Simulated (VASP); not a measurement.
A run of VASP 6.6.1 is set up as follows.

INCAR

```
PREC = Accurate ; ENCUT = 500
EDIFF = 1E-8 ; ISMEAR = 0
SIGMA = 0.01 ; LREAL = False
LASPH = True ; NELM = 120
ALGO = Normal ; ISIF = 2
LWAVE = False ; LCHARG = False
IBRION = 8 ; NSW = 1
GGA_COMPAT = False
```

The input KPOINTS:

```
Automatic mesh
0
Gamma
  8 8 8
```

The input POSCAR:

```
SnTe
1.0
    0.0000000000      3.1180027078      3.1180027078
    3.1180027078      0.0000000000      3.1180027078
    3.1180027078      3.1180027078      0.0000000000
Sn Te
1 1
Direct
    0.0000000000      0.0000000000      0.0000000000
    0.5000000000      0.5000000000      0.5000000000
```

Potentials or basis: VASP PAW LDA potentials, release 64 (Sn_d, Te).

Run with:

```bash
$ cat potpaw_LDA.64/Sn_d/POTCAR potpaw_LDA.64/Te/POTCAR > POTCAR
$ mpirun -np 1 vasp_std > vasp.out
```

Problem. Predict the highest phonon frequency at Γ, LO-TO splitting left out.

Solution. 4 cm⁻¹.

Phonon frequencies in cm⁻¹ (negative: imaginary):
```csv
q point,frequencies
"(0.000, 0.000, 0.000)",-5 -5 -5 4 4 4
```

Run time: the LDA phonon run behind this needed 2.2 min of wall time on one MPI rank of Intel Xeon 8481C. The host was shared, so the time is rough.
